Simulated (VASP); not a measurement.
Wanted: the native input for a VASP 6.6.1 run.

```
Task                   : single point
Functional             : PBE
Potentials or basis    : VASP PAW PBE potentials, release 64 (Ni)
Cutoff                 : 600 eV
k mesh                 : 12 × 12 × 12
Occupations            : fermi-dirac, width 0.05 eV
Spin                   : collinear spin, ferromagnetic start
Starting moments       : [2.0] μB
Dipole correction      : no
Further INCAR settings : ALGO = Normal; EDIFF = 1e-06; NBANDS = 15
```

The structure of Ni lies in POSCAR:

```
Ni
1.0
    0.0000000000      1.7694000000      1.7694000000
    1.7694000000      0.0000000000      1.7694000000
    1.7694000000      1.7694000000      0.0000000000
Ni
1
Direct
    0.0000000000      0.0000000000      0.0000000000
```

One way to write it, as run:

INCAR

```
SYSTEM = Ni
PREC     = Accurate       ! precision mode
ENCUT    = 600            ! plane-wave cutoff, eV
EDIFF    = 1E-6           ! SCF threshold, eV
ISMEAR   = -1             ! smearing method
SIGMA    = 0.05           ! smearing width, eV
LREAL    = .FALSE.        ! projectors in reciprocal space
LASPH    = .TRUE.         ! aspherical terms in the spheres
NELM     = 200            ! most SCF steps
ALGO     = Normal         ! electronic algorithm
ISIF     = 2              ! what is computed and relaxed
LWAVE    = .FALSE.        ! write WAVECAR
LCHARG   = .TRUE.         ! write CHGCAR
ISPIN    = 2              ! spin polarisation
MAGMOM   = 2              ! initial moments
LORBIT   = 11             ! projections on sites
LMAXMIX  = 4              ! l up to which the mixer works
GGA      = PE             ! functional
LELF     = .TRUE.         ! ELF
LVHAR    = .TRUE.       
NBANDS   = 15             ! bands
GGA_COMPAT= .FALSE.
```

KPOINTS

```
regular mesh
0
G
  12 12 12
  0 0 0
```

Potentials or basis: VASP PAW PBE potentials, release 64 (Ni).

Command:

```sh
$ cat potpaw_PBE.64/Ni/POTCAR > POTCAR
$ mpirun -np 1 vasp_std > vasp.out
```

It gave:

```
Pressure                                              : -3.0 GPa
Net moment                                            : 0.68 μB per cell
Site moments                                          : Ni +0.69 μB
Valence electrons inside the program's atomic spheres : Ni 9.28
```

Wall time 26 s on 1 thread of Intel(R) Xeon(R) Processor (Emerald Rapids), on a shared host, peak memory 0.15 GiB.
